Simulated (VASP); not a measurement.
# BaTiO3 (P4mm) in VASP: a series of runs

BaTiO3 is run at these levels: PBE; tasks: relaxation of shape and atoms at fixed volume, single point.

Everything below comes from runs of VASP 6.6.1. Logs are shortened: lines on timing, memory, paths and dates and some standing lists are left out, and cuts for length are marked.

## Step 1: The cell of the first run

It takes space group P4mm (No. 99, tetragonal). Conventional cell: a = 4.012 Å, b = 4.012 Å, c = 4.312 Å, α = 90.00°, β = 90.00°, γ = 90.00°. Ba (site symmetry 4mm) has 12 O at 2.82 to 3.07 Å and 8 Ti at 3.52 to 3.60 Å within 3.7 Å. Ti (site symmetry 4mm) has 5 O at 1.81 to 2.02 Å within 2.4 Å. Within 2.4 Å of O (site symmetry 4mm) lie 1 Ti at 1.81 Å. O (site symmetry 2mm) has 2 Ti at 2.02 Å within 2.7 Å.

## Step 2: Relaxation of shape and atoms at fixed volume, PBE (13.88 Å³/atom)

The input, INCAR:

```
SYSTEM = BaTiO3
  PREC = Accurate
  ENCUT = 600
  EDIFF = 1E-6
  ISMEAR = 0
  SIGMA = 0.05
  LREAL = .FALSE.
  LASPH = .TRUE.
  NELM = 80
  ALGO = Normal
  ISIF = 4
  LWAVE = .FALSE.
  LCHARG = .FALSE.
  GGA = PE
  IBRION = 2
  NSW = 60
  EDIFFG = -0.01
```

The input, KPOINTS:

```
Automatic mesh
0
G
  6 6 6
  0 0 0
```

The input, POSCAR:

```
BaTiO3
1.0
    4.0118842144      0.0000000000      0.0000000000
    0.0000000000      4.0118842144      0.0000000000
    0.0000000000      0.0000000000      4.3123947734
Ba Ti O
1 1 3
Direct
    0.0000000000      0.0000000000     -0.0166816659
    0.5000000000      0.5000000000      0.4677223810
    0.5000000000      0.5000000000      0.0474707051
    0.5000000000      0.0000000000      0.5222442899
    0.0000000000      0.5000000000      0.5222442899
```

Potentials or basis: VASP PAW PBE potentials, release 64 (Ba_sv, Ti_sv, O).

Run with:

```sh
$ cat potpaw_PBE.64/Ba_sv/POTCAR potpaw_PBE.64/Ti_sv/POTCAR potpaw_PBE.64/O/POTCAR > POTCAR
$ mpirun -np 1 vasp_std > vasp.out
```

OUTCAR:

```text
SYSTEM = BaTiO3
   PREC = Accurate
   ENCUT = 600
   EDIFF = 1E-6
   ISMEAR = 0
   LREAL = .FALSE.
   LASPH = .TRUE.
   NELM = 80
   ISIF = 4
   GGA = PE
   IBRION = 2
   NSW = 60
   EDIFFG = -0.01

 ion  position               nearest neighbor table
   1  0.000  0.000  0.983-   4 2.82   5 2.82   5 2.82   4 2.82   3 2.85   3 2.85   3 2.85   3 2.85
                             4 3.07   5 3.07   5 3.07   4 3.07   2 3.52   2 3.52   2 3.52   2 3.52
   2  0.500  0.500  0.468-   3 1.81   4 2.02   5 2.02   4 2.02   5 2.02   1 3.52   1 3.52   1 3.52
                             1 3.52   1 3.60   1 3.60   1 3.60   1 3.60
   3  0.500  0.500  0.047-   2 1.81   1 2.85   1 2.85   1 2.85   1 2.85
   4  0.500  0.000  0.522-   2 2.02   2 2.02   1 2.82   1 2.82   1 3.07   1 3.07
   5  0.000  0.500  0.522-   2 2.02   2 2.02   1 2.82   1 2.82   1 3.07   1 3.07

  LATTYP: Found a simple tetragonal cell.
 ALAT       =     4.0118842144
 C/A-ratio  =     1.0749050927

  Lattice vectors:

 A1 = (   4.0118842144,   0.0000000000,   0.0000000000)
 A2 = (   0.0000000000,   4.0118842144,   0.0000000000)
 A3 = (   0.0000000000,   0.0000000000,   4.3123947734)

Analysis of symmetry for initial positions (statically):
=====================================================================
 Subroutine PRICEL returns:
 Original cell was already a primitive cell.

 Routine SETGRP: Setting up the symmetry group for a
 simple tetragonal supercell.

 Subroutine GETGRP returns: Found  8 space group operations
 (whereof  8 operations were pure point group operations)
 out of a pool of 16 trial point group operations.

The static configuration has the point symmetry C_4v.

Analysis of symmetry for dynamics (positions and initial velocities):
=====================================================================
 Subroutine PRICEL returns:
 Original cell was already a primitive cell.

 Routine SETGRP: Setting up the symmetry group for a
 simple tetragonal supercell.

 Subroutine GETGRP returns: Found  8 space group operations
 (whereof  8 operations were pure point group operations)
 out of a pool of 16 trial point group operations.

The dynamic configuration has the point symmetry C_4v.

 Subroutine INISYM returns: Found  8 space group operations
 (whereof  8 operations are pure point group operations),
 and found     1 'primitive' translations

----------------------------------------------------------------------------------------

                                     Primitive cell

  volume of cell :      69.4089

  direct lattice vectors                    reciprocal lattice vectors
     4.011884214  0.000000000  0.000000000     0.249259437  0.000000000  0.000000000
     0.000000000  4.011884214  0.000000000     0.000000000  0.249259437  0.000000000
     0.000000000  0.000000000  4.312394773     0.000000000  0.000000000  0.231889716

  length of vectors
     4.011884214  4.011884214  4.312394773     0.249259437  0.249259437  0.231889716

  position of ions in fractional coordinates (direct lattice)
     0.000000000  0.000000000  0.983318334
     0.500000000  0.500000000  0.467722381
     0.500000000  0.500000000  0.047470705
     0.500000000  0.000000000  0.522244290
     0.000000000  0.500000000  0.522244290

  ion indices of the primitive-cell ions
   primitive index   ion index
                 1           1
                 2           2
                 3           3
                 4           4
                 5           5

----------------------------------------------------------------------------------------

 KPOINTS: Automatic mesh

Automatic generation of k-mesh.
 Grid dimensions read from file:
 generate k-points for:    6    6    6

 Generating k-lattice:

  Cartesian coordinates                     Fractional coordinates (reciprocal lattice)
     0.041543239  0.000000000  0.000000000     0.166666667  0.000000000  0.000000000
     0.000000000  0.041543239  0.000000000     0.000000000  0.166666667  0.000000000
     0.000000000  0.000000000  0.038648286     0.000000000  0.000000000  0.166666667

  Length of vectors
     0.041543239  0.041543239  0.038648286

  Shift w.r.t. Gamma in fractional coordinates (k-lattice)
     0.000000000  0.000000000  0.000000000

 Subroutine IBZKPT returns following result:
 ===========================================

 Found     40 irreducible k-points:

 Following reciprocal coordinates:
            Coordinates               Weight
  0.000000  0.000000  0.000000      1.000000
  0.166667  0.000000  0.000000      4.000000
  0.333333  0.000000  0.000000      4.000000
  0.500000  0.000000  0.000000      2.000000
  0.166667  0.166667  0.000000      4.000000
  0.333333  0.166667  0.000000      8.000000
[... 16 lines left out ...]
  0.333333  0.000000  0.333333      8.000000
  0.500000  0.000000  0.333333      4.000000
 [... further k-points ...]
   k-points           NKPTS =     40   k-points in BZ     NKDIM =     40   number of bands    NBANDS=     24
   number of dos      NEDOS =    301   number of ions     NIONS =      5
   total plane-waves  NPLWV =  36864
   dimension x,y,z NGX =    32 NGY =   32 NGZ =   36
   dimension x,y,z NGXF=    64 NGYF=   64 NGZF=   72
   ions per type =               1   1   3
   NGX,Y,Z   is equivalent  to a cutoff of  13.26, 13.26, 13.88 a.u.
   NGXF,Y,Z  is equivalent  to a cutoff of  26.52, 26.52, 27.76 a.u.
 SYSTEM =  BaTiO3
   PREC   = accura    normal or accurate (medium, high low for compatibility)
   ISTART =      0    job   : 0-new  1-cont  2-samecut
   ICHARG =      2    charge: 1-file 2-atom 10-const
   ISPIN  =      1    spin polarized calculation?
   LNONCOLLINEAR =      F non collinear calculations
   LSORBIT =      F    spin-orbit coupling
   LASPH  =      T    aspherical Exc in radial PAW
   ENCUT  =  600.0 eV  44.10 Ry    6.64 a.u.   8.01  8.01  8.61*2*pi/ulx,y,z
   NELM   =     80;   NELMIN=  2; NELMDL= -5     # of ELM steps
   EDIFF  = 0.1E-05   stopping-criterion for ELM
   LREAL  =      F    real-space projection
   EDIFFG = -.1E-01   stopping-criterion for IOM
   NSW    =     60    number of steps for IOM
   IBRION =      2    ionic relax: 0-MD 1-quasi-New 2-CG
   NFREE  =      1    steps in history (QN), initial steepest desc. (CG)
   ISIF   =      4    stress and relaxation
   ISYM   =      2    0-nonsym 1-usesym 2-fastsym
   POTIM  = 0.5000    time-step for ionic-motion
   TEBEG  =    0.0;   TEEND  =   0.0 temperature during run
   PSTRESS=    0.0 pullay stress
   NELECT =      40.0000    total number of electrons
   NUPDOWN=      -1.0000    fix difference up-down
   EMIN   =  10.00;   EMAX   =-10.00  energy-range for DOS
   EFERMI =   0.00;   METHOD = LEGACY
   ISMEAR =     0;   SIGMA  =   0.05  broadening in eV -4-tet -1-fermi 0-gaus
   EFERMI_NEDOS =   21; number of points for ismear=-14 and -15
   IALGO  =     38    algorithm
   IMIX   =      4    mixing-type and parameters
     AMIX     =   0.40;   BMIX     =  1.00
     AMIX_MAG =   1.60;   BMIX_MAG =  1.00
  volume/ion in A,a.u.               =      13.88        93.68
  Fermi-wavevector in a.u.,A,eV,Ry     =   1.362353  2.574474 25.252500  1.856006
  Thomas-Fermi vector in A             =   2.488850
   LORBIT       =      0    0 simple, 1 ext, 2 COOP (PROOUT), +10 PAW based schemes
   GGA     = PE    functional components
   LHFCALC =     F    Hartree Fock is set to
   AEXX    =    0.0000 exact exchange contribution
   IVDW    =     0    specifies the selected vdW correction
   LEPSILON=     F    determine dielectric tensor
   LRPA    =     F    only Hartree local field effects (RPA)
 conjugate gradient relaxation of ions
 non-spin polarized calculation
 Gauss-broadening in eV      SIGMA  =   0.05
  energy-cutoff  :      600.00
  volume of cell :       69.41
 maximum number of plane-waves:      2368
   NGX = 17   NGY = 17   NGZ = 17

--------------------------------------- Ionic step        1  -------------------------------------------

 number of electron      39.9999998 magnetization

 Free energy of the ion-electron system (eV)
  ---------------------------------------------------
  ext. energy  EPLUGINS =         0.00000000
  ---------------------------------------------------
  free energy    TOTEN  =       -40.03885346 eV

  energy without entropy =      -40.03885346  energy(sigma->0) =      -40.03885346

------------------------ aborting loop because EDIFF is reached ----------------------------------------

  FORCE on cell =-STRESS in cart. coord.  units (eV):
  Direction    XX          YY          ZZ          XY          YZ          ZX
  --------------------------------------------------------------------------------------
  -------------------------------------------------------------------------------------
  Total       -1.3176632     -1.3176632     -1.2388623      0.0000000      0.0000000      0.0000000
  in kB      -30.4158324    -30.4158324    -28.5968592      0.0000000      0.0000000      0.0000000
  external PRESSURE =     -29.8095080 kB  Pullay stress =       0.0000000 kB
[... 98 lines left out ...]
  FREE ENERGIE OF THE ION-ELECTRON SYSTEM (eV)
  ---------------------------------------------------
  free  energy   TOTEN  =       -40.0399863162 eV

  energy  without entropy=      -40.0399863162  energy(sigma->0) =      -40.03998632

[... ionic steps 4 to 8 ...]

--------------------------------------- Ionic step        9  -------------------------------------------

 number of electron      39.9999993 magnetization

------------------------ aborting loop because EDIFF is reached ----------------------------------------

  FORCE on cell =-STRESS in cart. coord.  units (eV):
  Direction    XX          YY          ZZ          XY          YZ          ZX
  --------------------------------------------------------------------------------------
  -------------------------------------------------------------------------------------
  Total       -0.9049781     -0.9049781     -0.8639192      0.0000000      0.0000000      0.0000000
  in kB      -20.8897550    -20.8897550    -19.9419858      0.0000000      0.0000000      0.0000000
  external PRESSURE =     -20.5738320 kB  Pullay stress =       0.0000000 kB
[... 63 lines left out ...]
  energy  without entropy=      -40.0413038986  energy(sigma->0) =      -40.04130390

--------------------------------------- Ionic step       11  -------------------------------------------

 number of electron      39.9999993 magnetization

 Free energy of the ion-electron system (eV)
  ---------------------------------------------------
  ext. energy  EPLUGINS =         0.00000000
  ---------------------------------------------------
  free energy    TOTEN  =       -40.04137798 eV

  energy without entropy =      -40.04137798  energy(sigma->0) =      -40.04137798

 E-fermi :   3.8558     XC(G=0): -10.8033

 val. band max:        3.5626551285   @ k =   0.5000   0.5000   0.5000
 cond. band min:       5.3245743639   @ k =   0.0000   0.0000   0.0000
 fundamental gap:      1.7619192354
 Fermi energy:         3.8558319185

 k-point     1 :       0.0000    0.0000    0.0000
  band No.  band energies     occupation
      1     -53.1902      2.00000
      2     -29.5578      2.00000
      3     -29.3730      2.00000
      4     -29.3730      2.00000
      5     -21.8757      2.00000
      6     -13.4711      2.00000
[... 637 lines left out ...]
     23       7.0120      0.00000
     24       8.1594      0.00000

 [... further k-points ...]

------------------------ aborting loop because EDIFF is reached ----------------------------------------

  FORCE on cell =-STRESS in cart. coord.  units (eV):
  Direction    XX          YY          ZZ          XY          YZ          ZX
  --------------------------------------------------------------------------------------
  -------------------------------------------------------------------------------------
  Total       -0.8968075     -0.8968075     -0.8965486      0.0000000      0.0000000      0.0000000
  in kB      -20.7011526    -20.7011526    -20.6951752      0.0000000      0.0000000      0.0000000
  external PRESSURE =     -20.6991601 kB  Pullay stress =       0.0000000 kB
[... 20 lines left out ...]
  FREE ENERGIE OF THE ION-ELECTRON SYSTEM (eV)
  ---------------------------------------------------
  free  energy   TOTEN  =       -40.0413779824 eV

  energy  without entropy=      -40.0413779824  energy(sigma->0) =      -40.04137798

 reached required accuracy - stopping structural energy minimisation
```

Run time: 4.2 min. Hardware: 1 thread of AMD EPYC 9R45 (Zen 5), shared host; peak memory 0.22 GiB.

Results:

| Item | Value |
| --- | --- |
| Free energy | -40.0414 eV |
| Energy gained by relaxing | 0.5 meV/atom |
| Ionic steps | 11 |
| Pressure after relaxing | -2.1 GPa |
| Band gap on the k mesh | 1.76 eV (least direct gap 2.41 eV) |

Step by step:
```
step  energy change (eV)  largest force (eV/Å)  pressure (GPa)  volume (Å³)
   1              0.0000                0.1818           -2.98        69.41
   2             -0.0011                0.0693           -2.54        69.41
   3             -0.0011                0.0478           -2.57        69.41
   4             -0.0019                0.0079           -2.45        69.41
   5             -0.0022                0.0342           -2.31        69.41
   6             -0.0023                0.0201           -2.25        69.41
   7             -0.0024                0.0294           -2.18        69.41
   8             -0.0025                0.0209           -2.14        69.41
   9             -0.0025                0.0184           -2.06        69.41
  10             -0.0025                0.0508           -2.10        69.41
  11             -0.0025                0.0013           -2.07        69.41
```

Final structure:
```yaml
crystal:
  lattice:
    - [3.99466, 0.00000, 0.00000]
    - [0.00000, 3.99466, 0.00000]
    - [0.00000, 0.00000, 4.34967]
  atoms:
    - { symbol: Ba, position: [0.00000, 0.00000, 0.98179] }
    - { symbol: Ti, position: [0.50000, 0.50000, 0.46550] }
    - { symbol: O, position: [0.50000, 0.50000, 0.05156] }
    - { symbol: O, position: [0.50000, 0.00000, 0.52208] }
    - { symbol: O, position: [0.00000, 0.50000, 0.52208] }
```

Caveat: spin-orbit coupling is left out, which moves the levels of the heavy elements. A k mesh can miss the band edges.

## Step 3: Single point, PBE, collinear spin

This run uses another cell than the first one, of 13.35 Å³/atom.

The input, INCAR:

```
PREC = Accurate
ENCUT = 520
EDIFF = 1E-6
ISMEAR = 0
SIGMA = 0.05
LREAL = False
LASPH = True
NELM = 150
ALGO = Normal
ISIF = 2
LWAVE = False
LCHARG = True
ISPIN = 2
MAGMOM = 0 1 0 0 0
LORBIT = 11
LMAXMIX = 4
GGA = PE
LELF = True
LVHAR = True
NBANDS = 32
```

The input, KPOINTS:

```
Automatic mesh
0
Gamma
  8 8 8
```

The input, POSCAR:

```
BaTiO3
1.0
    3.9852149847      0.0000000000      0.0000000000
    0.0000000000      3.9852149847      0.0000000000
    0.0000000000      0.0000000000      4.2022166913
Ba Ti O
1 1 3
Direct
    0.0000000000      0.0000000000     -0.0107368002
    0.5000000000      0.5000000000      0.4720555292
    0.5000000000      0.5000000000      0.0408967271
    0.5000000000      0.0000000000      0.5203922720
    0.0000000000      0.5000000000      0.5203922720
```

Potentials or basis: VASP PAW PBE potentials, release 64 (Ba_sv, Ti_sv, O).

Run with:

```sh
$ cat potpaw_PBE.64/Ba_sv/POTCAR potpaw_PBE.64/Ti_sv/POTCAR potpaw_PBE.64/O/POTCAR > POTCAR
$ mpirun -np 1 vasp_std > vasp.out
```

It took 2.9 min on 1 thread of AMD EPYC 9R45 (Zen 5), shared host; peak memory 0.34 GiB.

It converged, with:

```
Free energy                                           : -40.0403 eV
Pressure                                              : 1.6 GPa
Largest force                                         : 0.084 eV/Å
Band gap on the k mesh                                : 1.79 eV (least direct gap 2.36 eV)
Net moment                                            : 0.00 μB per cell
Valence electrons inside the program's atomic spheres : Ba 7.96; Ti 10.25; O 5.03, 5.02 (each value once)
```

Forces in eV/Å, atoms in the order of the input:
```
Ba   0.000  0.000  0.049
Ti   0.000  0.000  0.084
O    0.000  0.000 -0.083
O    0.000  0.000 -0.025
O    0.000  0.000 -0.025
```

Levels at points of the mesh, in eV from the valence-band top:
Spin up:
```tsv
k point	band 16	band 17	band 18	band 19	band 20	band 21	band 22	band 23	band 24	band 25
(0.00, 0.00, 0.00)	-1.74	-1.33	-0.94	-0.57	-0.57	1.79	2.44	2.44	4.01	4.21
(0.50, 0.00, 0.00)	-1.99	-1.97	-1.72	-1.59	-1.35	2.51	3.42	3.53	4.08	5.47
(0.50, 0.50, 0.00)	-2.99	-2.05	-1.17	-1.17	-0.06	3.56	3.56	3.90	4.08	7.42
(0.00, 0.00, 0.50)	-2.18	-2.07	-2.00	-0.74	-0.74	1.91	3.43	3.43	4.01	5.83
(0.50, 0.00, 0.50)	-2.62	-1.86	-1.18	-1.10	-0.53	3.45	3.47	3.70	4.77	7.01
(0.50, 0.50, 0.50)	-2.64	-2.64	-0.46	-0.46	0.00	3.95	3.95	4.06	5.93	6.34
```
Spin down:
```csv
k point,band 16,band 17,band 18,band 19,band 20,band 21,band 22,band 23,band 24,band 25
"(0.00, 0.00, 0.00)",-1.74,-1.33,-0.94,-0.57,-0.57,1.79,2.44,2.44,4.01,4.21
"(0.50, 0.00, 0.00)",-1.99,-1.97,-1.72,-1.59,-1.35,2.51,3.42,3.53,4.08,5.47
"(0.50, 0.50, 0.00)",-2.99,-2.05,-1.17,-1.17,-0.06,3.56,3.56,3.90,4.08,7.42
"(0.00, 0.00, 0.50)",-2.18,-2.07,-2.00,-0.74,-0.74,1.91,3.43,3.43,4.01,5.83
"(0.50, 0.00, 0.50)",-2.62,-1.86,-1.18,-1.10,-0.53,3.45,3.47,3.70,4.77,7.01
"(0.50, 0.50, 0.50)",-2.64,-2.64,-0.46,-0.46,0.00,3.95,3.95,4.06,5.93,6.34
```

Caveat: spin-orbit coupling is left out, which moves the levels of the heavy elements. A k mesh can miss the band edges.
